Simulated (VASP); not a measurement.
# W: single point with PBE

Crystal: W.

```
W
1.0
    -1.59186    1.59186    1.59186
     1.59186   -1.59186    1.59186
     1.59186    1.59186   -1.59186
W
1
Direct
  0.00000 0.00000 0.00000
```

| Item | Value |
| --- | --- |
| Program | VASP 6.6.1 |
| Task | single point |
| Functional | PBE |
| Potentials or basis | VASP PAW PBE potentials, release 64 (W_sv) |
| Cutoff | 500 eV |
| k mesh | 18 × 18 × 18 |
| Occupations | gaussian, width 0.1 eV |
| Spin | no spin polarisation |
| Dipole correction | no |
| Further INCAR settings | ALGO = Normal; EDIFF = 1e-06; NBANDS = 13 |

```json
{
 "Pressure": "0.4 GPa",
 "Band gap on the k mesh": "zero (bands 7 and 8 overlap by 6.24 eV)"
}
```

Levels at points of the mesh, in eV from the Fermi level:
```csv
k point,band 4,band 5,band 6,band 7,band 8,band 9,band 10,band 11
"(0.00, 0.00, 0.00)",-37.79,-9.54,-1.20,-1.20,-1.20,2.22,2.22,14.48
"(0.50, 0.00, 0.00)",-37.79,-6.16,-3.48,0.62,2.11,3.06,6.00,10.80
"(0.50, 0.50, 0.50)",-38.64,-5.69,-5.69,5.04,5.04,5.04,8.11,8.11
```

Wall time 15 s on 1 thread of Intel Xeon 8481C, on a shared host, peak memory 0.15 GiB.

Caveat: spin-orbit coupling is left out, which moves the levels of the heavy elements.
